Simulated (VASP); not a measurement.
# HfMoC2 (P-1) in VASP: single point with PBE

Aim: the single point of HfMoC2 with PBE.

Program: VASP 6.6.1. These are calculated values, not measurements. Logs are shortened: lines on timing, memory, paths and dates and some standing lists are left out, and cuts for length are marked.

## Step 1: The cell of the first run

The typed cell holds 4 atoms: a = 3.046 Å, b = 4.358 Å, c = 5.297 Å, α = 67.66°, β = 80.55°, γ = 82.01°.

## Step 2: Single point, PBE

The input, INCAR:

```
PREC = Accurate
ENCUT = 520
EDIFF = 1E-6
ISMEAR = 0
SIGMA = 0.1
LREAL = False
LASPH = True
NELM = 60
ALGO = Normal
ISIF = 2
LWAVE = False
LCHARG = False
GGA = PE
NBANDS = 24
```

The input, KPOINTS:

```
Automatic mesh
0
Gamma
  6 4 4
```

The input, POSCAR:

```
HfMoC2
1.0
    3.0463229700      0.0000000000      0.0000000000
    0.6055288700      4.3159304800      0.0000000000
    0.8696084700      1.9111754100      4.8629330400
Hf Mo C
1 1 2
Direct
    0.0000000000      0.0000000000      0.0000000000
    0.5000000000      0.0000000000      0.5000000000
    0.2801686900      0.6060567600      0.6965334500
    0.7198313100      0.3939432400      0.3034665500
```

Potentials or basis: VASP PAW PBE potentials, release 64 (Hf_pv, Mo_sv, C).

Started as:

```console
$ cat potpaw_PBE.64/Hf_pv/POTCAR potpaw_PBE.64/Mo_sv/POTCAR potpaw_PBE.64/C/POTCAR > POTCAR
$ mpirun -np 1 vasp_std > vasp.out
```

OUTCAR:

```text
PREC = Accurate
   ENCUT = 520
   EDIFF = 1E-6
   ISMEAR = 0
   LREAL = False
   LASPH = True
   NELM = 60
   ISIF = 2
   GGA = PE

 ion  position               nearest neighbor table
   1  0.000  0.000  0.000-   3 2.69   4 2.69   4 2.74   3 2.74   2 2.83   2 2.83   2 3.26   2 3.26

   2  0.500  0.000  0.500-   3 1.79   4 1.79   1 2.83   1 2.83   1 3.26   1 3.26
   3  0.280  0.606  0.697-   2 1.79   1 2.69   1 2.74
   4  0.720  0.394  0.303-   2 1.79   1 2.69   1 2.74

  LATTYP: Found a triclinic cell.
 ALAT       =     4.3582015925
 B/A-ratio  =     2.9122365019
 C/A-ratio  =     1.2462606013
 COS(alpha) =     0.0050969867
 COS(beta)  =     0.4316964115
 COS(gamma) =     0.8787442135

  Lattice vectors:

 A1 = (   0.6055288700,   4.3159304800,   0.0000000000)
 A2 = (   5.1269891800,  10.5430363700,   4.8629330400)
 A3 = (  -0.2640796000,   2.4047550700,  -4.8629330400)

Analysis of symmetry for initial positions (statically):
=====================================================================
 Subroutine PRICEL returns:
 Original cell was already a primitive cell.

 Routine SETGRP: Setting up the symmetry group for a
 triclinic supercell.

 Subroutine GETGRP returns: Found  2 space group operations
 (whereof  2 operations were pure point group operations)
 out of a pool of  2 trial point group operations.

The static configuration has the point symmetry S_2 .

Analysis of symmetry for dynamics (positions and initial velocities):
=====================================================================
 Subroutine PRICEL returns:
 Original cell was already a primitive cell.

 Routine SETGRP: Setting up the symmetry group for a
 triclinic supercell.

 Subroutine GETGRP returns: Found  2 space group operations
 (whereof  2 operations were pure point group operations)
 out of a pool of  2 trial point group operations.

The dynamic configuration has the point symmetry S_2 .

 Subroutine INISYM returns: Found  2 space group operations
 (whereof  2 operations are pure point group operations),
 and found     1 'primitive' translations

----------------------------------------------------------------------------------------

                                     Primitive cell

  volume of cell :      63.9365

  direct lattice vectors                    reciprocal lattice vectors
     3.046322970  0.000000000  0.000000000     0.328264603 -0.046055815 -0.040601204
     0.605528870  4.315930480  0.000000000     0.000000000  0.231699747 -0.091060036
     0.869608470  1.911175410  4.862933040     0.000000000  0.000000000  0.205637214

  length of vectors
     3.046322970  4.358201592  5.296879090     0.333956951  0.248951206  0.205637214

  position of ions in fractional coordinates (direct lattice)
     0.000000000  0.000000000  0.000000000
     0.500000000  0.000000000  0.500000000
     0.280168690  0.606056760  0.696533450
     0.719831310  0.393943240  0.303466550

  ion indices of the primitive-cell ions
   primitive index   ion index
                 1           1
                 2           2
                 3           3
                 4           4

----------------------------------------------------------------------------------------

 KPOINTS: Automatic mesh

Automatic generation of k-mesh.
 Grid dimensions read from file:
 generate k-points for:    6    4    4

 Generating k-lattice:

  Cartesian coordinates                     Fractional coordinates (reciprocal lattice)
     0.054710767 -0.007675969 -0.006766867     0.166666667 -0.000000000  0.000000000
     0.000000000  0.057924937 -0.022765009     0.000000000  0.250000000  0.000000000
     0.000000000  0.000000000  0.051409303     0.000000000  0.000000000  0.250000000

  Length of vectors
     0.055659492  0.062237801  0.051409303

  Shift w.r.t. Gamma in fractional coordinates (k-lattice)
     0.000000000  0.000000000  0.000000000

 Subroutine IBZKPT returns following result:
 ===========================================

 Found     52 irreducible k-points:

 Following reciprocal coordinates:
            Coordinates               Weight
  0.000000  0.000000  0.000000      1.000000
  0.166667  0.000000  0.000000      2.000000
  0.333333 -0.000000 -0.000000      2.000000
  0.500000 -0.000000 -0.000000      1.000000
  0.000000  0.250000  0.000000      2.000000
  0.166667  0.250000  0.000000      2.000000
[... 16 lines left out ...]
  0.333333  0.250000  0.250000      2.000000
  0.500000  0.250000  0.250000      2.000000
 [... further k-points ...]
   k-points           NKPTS =     52   k-points in BZ     NKDIM =     52   number of bands    NBANDS=     24
   number of dos      NEDOS =    301   number of ions     NIONS =      4
   total plane-waves  NPLWV =  30720
   dimension x,y,z NGX =    24 NGY =   32 NGZ =   40
   dimension x,y,z NGXF=    48 NGYF=   64 NGZF=   80
   ions per type =               1   1   2
   NGX,Y,Z   is equivalent  to a cutoff of  13.10, 12.21, 12.55 a.u.
   NGXF,Y,Z  is equivalent  to a cutoff of  26.19, 24.41, 25.11 a.u.
 SYSTEM =  unknown system
   PREC   = accura    normal or accurate (medium, high low for compatibility)
   ISTART =      0    job   : 0-new  1-cont  2-samecut
   ICHARG =      2    charge: 1-file 2-atom 10-const
   ISPIN  =      1    spin polarized calculation?
   LNONCOLLINEAR =      F non collinear calculations
   LSORBIT =      F    spin-orbit coupling
   LASPH  =      T    aspherical Exc in radial PAW
   ENCUT  =  520.0 eV  38.22 Ry    6.18 a.u.   5.66  8.10  9.85*2*pi/ulx,y,z
   NELM   =     60;   NELMIN=  2; NELMDL= -5     # of ELM steps
   EDIFF  = 0.1E-05   stopping-criterion for ELM
   LREAL  =      F    real-space projection
   EDIFFG = 0.1E-04   stopping-criterion for IOM
   NSW    =      0    number of steps for IOM
   IBRION =     -1    ionic relax: 0-MD 1-quasi-New 2-CG
   NFREE  =      0    steps in history (QN), initial steepest desc. (CG)
   ISIF   =      2    stress and relaxation
   ISYM   =      2    0-nonsym 1-usesym 2-fastsym
   POTIM  = 0.5000    time-step for ionic-motion
   TEBEG  =    0.0;   TEEND  =   0.0 temperature during run
   PSTRESS=    0.0 pullay stress
   NELECT =      32.0000    total number of electrons
   NUPDOWN=      -1.0000    fix difference up-down
   EMIN   =  10.00;   EMAX   =-10.00  energy-range for DOS
   EFERMI =   0.00;   METHOD = LEGACY
   ISMEAR =     0;   SIGMA  =   0.10  broadening in eV -4-tet -1-fermi 0-gaus
   EFERMI_NEDOS =   21; number of points for ismear=-14 and -15
   IALGO  =     38    algorithm
   IMIX   =      4    mixing-type and parameters
     AMIX     =   0.40;   BMIX     =  1.00
     AMIX_MAG =   1.60;   BMIX_MAG =  1.00
  volume/ion in A,a.u.               =      15.98       107.87
  Fermi-wavevector in a.u.,A,eV,Ry     =   1.299796  2.456259 22.986637  1.689470
  Thomas-Fermi vector in A             =   2.431037
   LORBIT       =      0    0 simple, 1 ext, 2 COOP (PROOUT), +10 PAW based schemes
   GGA     = PE    functional components
   LHFCALC =     F    Hartree Fock is set to
   AEXX    =    0.0000 exact exchange contribution
   IVDW    =     0    specifies the selected vdW correction
   LEPSILON=     F    determine dielectric tensor
   LRPA    =     F    only Hartree local field effects (RPA)
 non-spin polarized calculation
 Gauss-broadening in eV      SIGMA  =   0.10
  energy-cutoff  :      520.00
  volume of cell :       63.94
 maximum number of plane-waves:      1732
 NGX is ok and might be reduce to    24
   NGX = 11   NGY = 17   NGZ = 19

 number of electron      32.0000001 magnetization

 Free energy of the ion-electron system (eV)
  ---------------------------------------------------
  ext. energy  EPLUGINS =         0.00000000
  ---------------------------------------------------
  free energy    TOTEN  =       -31.95826044 eV

  energy without entropy =      -31.93837685  energy(sigma->0) =      -31.94831864

 E-fermi :   5.3926     XC(G=0): -11.0497

 val. band max:        5.3785080849   @ k =   0.0000   0.2500   0.0000
 cond. band min:       5.3928311579   @ k =   0.5000  -0.2500   0.2500
 fundamental gap:      0.0143230730
 Fermi energy:         5.3926425314

 k-point     1 :       0.0000    0.0000    0.0000
  band No.  band energies     occupation
      1     -55.3172      2.00000
      2     -30.0421      2.00000
      3     -29.3590      2.00000
      4     -29.2539      2.00000
      5     -25.9159      2.00000
      6     -25.7686      2.00000
[... 16 lines left out ...]
     23       9.7605      0.00000
     24      10.2109      0.00000

 k-point     2 :       0.1667    0.0000    0.0000
  band No.  band energies     occupation
      1     -55.3093      2.00000
      2     -30.0446      2.00000
      3     -29.3677      2.00000
      4     -29.3019      2.00000
      5     -25.9143      2.00000
      6     -25.7757      2.00000
[... 16 lines left out ...]
     23       9.4166      0.00000
     24      10.2979      0.00000

 k-point     3 :       0.3333   -0.0000   -0.0000
  band No.  band energies     occupation
      1     -55.2935      2.00000
      2     -30.0630      2.00000
      3     -29.4818      2.00000
      4     -29.2837      2.00000
      5     -26.0104      2.00000
      6     -25.8096      2.00000
[... 16 lines left out ...]
     23      10.2092      0.00000
     24      10.2780      0.00000
[... 514 lines left out ...]
 k-point    23 :       0.3333    0.2500    0.2500
  band No.  band energies     occupation
      1     -55.2933      2.00000
      2     -30.0709      2.00000
      3     -29.4862      2.00000
      4     -29.3015      2.00000
      5     -26.0064      2.00000
      6     -25.8144      2.00000
[... 16 lines left out ...]
     23      10.2995      0.00000
     24      10.5350      0.00000

 k-point    24 :       0.5000    0.2500    0.2500
  band No.  band energies     occupation
      1     -55.2854      2.00000
      2     -30.0881      2.00000
      3     -29.5400      2.00000
      4     -29.2803      2.00000
      5     -26.1181      2.00000
      6     -25.8165      2.00000
[... 16 lines left out ...]
     23      10.2859      0.00000
     24      10.4148      0.00000

 [... further k-points ...]

------------------------ aborting loop because EDIFF is reached ----------------------------------------

  FORCE on cell =-STRESS in cart. coord.  units (eV):
  Direction    XX          YY          ZZ          XY          YZ          ZX
  --------------------------------------------------------------------------------------
  -------------------------------------------------------------------------------------
  Total       -0.5863010     -0.7369412      1.1293726      7.4746711     -4.8143847     -6.1357472
  in kB      -14.6920561    -18.4669307     28.3008292    187.3069939   -120.6431572   -153.7550414
  external PRESSURE =      -1.6193859 kB  Pullay stress =       0.0000000 kB

 VOLUME and BASIS-vectors are now :
 -----------------------------------------------------------------------------
  energy-cutoff  :      520.00
  volume of cell :       63.94
      direct lattice vectors                 reciprocal lattice vectors
     3.046322970  0.000000000  0.000000000     0.328264603 -0.046055815 -0.040601204
     0.605528870  4.315930480  0.000000000     0.000000000  0.231699747 -0.091060036
     0.869608470  1.911175410  4.862933040     0.000000000  0.000000000  0.205637214

 POSITION                                       TOTAL-FORCE (eV/Angst)
 -----------------------------------------------------------------------------------
      0.00000      0.00000      0.00000         0.000000     -0.000000      0.000000
      1.95797      0.95559      2.43147         0.000000     -0.000000      0.000000
      1.82618      3.94690      3.38720        -3.420902     -3.940019      3.794489
      2.69528      2.28021      1.47574         3.420902      3.940019     -3.794489
 -----------------------------------------------------------------------------------
    total drift:                               -0.000000     -0.000000     -0.000000

  FREE ENERGIE OF THE ION-ELECTRON SYSTEM (eV)
  ---------------------------------------------------
  free  energy   TOTEN  =       -31.9582604376 eV

  energy  without entropy=      -31.9383768453  energy(sigma->0) =      -31.94831864
```

Run time: 75 s. Hardware: 1 thread of AMD EPYC 7R43 (Zen 3), shared host; peak memory 0.2 GiB.

Results:

- Free energy: -31.9583 eV
- Pressure: -0.2 GPa
- Largest force: 6.452 eV/Å
- Band gap on the k mesh: zero (band 16 reaches 5.93 eV, above the bottom of band 17 at 5.14 eV)

Forces on the atoms (eV/Å):
```
Hf   0.000  0.000  0.000
Mo   0.000  0.000  0.000
C   -3.421 -3.940  3.794
C    3.421  3.940 -3.794
```

Levels at points of the mesh, in eV from the Fermi level:
| k point | band 12 | band 13 | band 14 | band 15 | band 16 | band 17 | band 18 | band 19 | band 20 | band 21 |
| --- | --- | --- | --- | --- | --- | --- | --- | --- | --- | --- |
| (0.00, 0.00, 0.00) | -4.26 | -2.51 | -1.02 | -0.55 | 0.54 | 0.74 | 1.54 | 1.84 | 2.89 | 3.35 |
| (0.50, 0.00, 0.00) | -2.99 | -2.87 | -1.56 | -1.29 | -0.75 | -0.09 | 0.46 | 1.04 | 2.63 | 3.57 |
| (0.00, 0.50, 0.00) | -3.44 | -3.03 | -1.85 | -0.81 | 0.04 | 0.27 | 1.41 | 1.59 | 2.81 | 3.35 |
| (0.50, 0.50, 0.00) | -3.13 | -2.59 | -2.31 | -1.23 | -0.66 | 0.17 | 0.19 | 1.58 | 2.87 | 3.37 |
| (0.00, 0.00, 0.50) | -3.03 | -2.72 | -1.35 | -0.66 | -0.13 | 0.41 | 0.70 | 1.32 | 1.37 | 3.39 |
| (0.50, 0.00, 0.50) | -3.58 | -3.22 | -2.37 | -1.72 | 0.12 | 0.74 | 1.43 | 2.58 | 3.36 | 3.81 |
| (0.00, 0.50, 0.50) | -3.86 | -2.20 | -1.58 | -0.47 | 0.21 | 0.51 | 0.90 | 1.19 | 1.79 | 3.25 |
| (0.50, 0.50, 0.50) | -3.57 | -2.82 | -2.54 | -0.45 | -0.38 | 0.10 | 1.27 | 2.74 | 3.32 | 3.45 |

Caveat: the k points lie up to 0.39 Å⁻¹ apart; spin-orbit coupling is left out, which moves the levels of the heavy elements; forces of over 1 eV/Å act on the atoms, so gaps and moduli don't describe the material at rest.
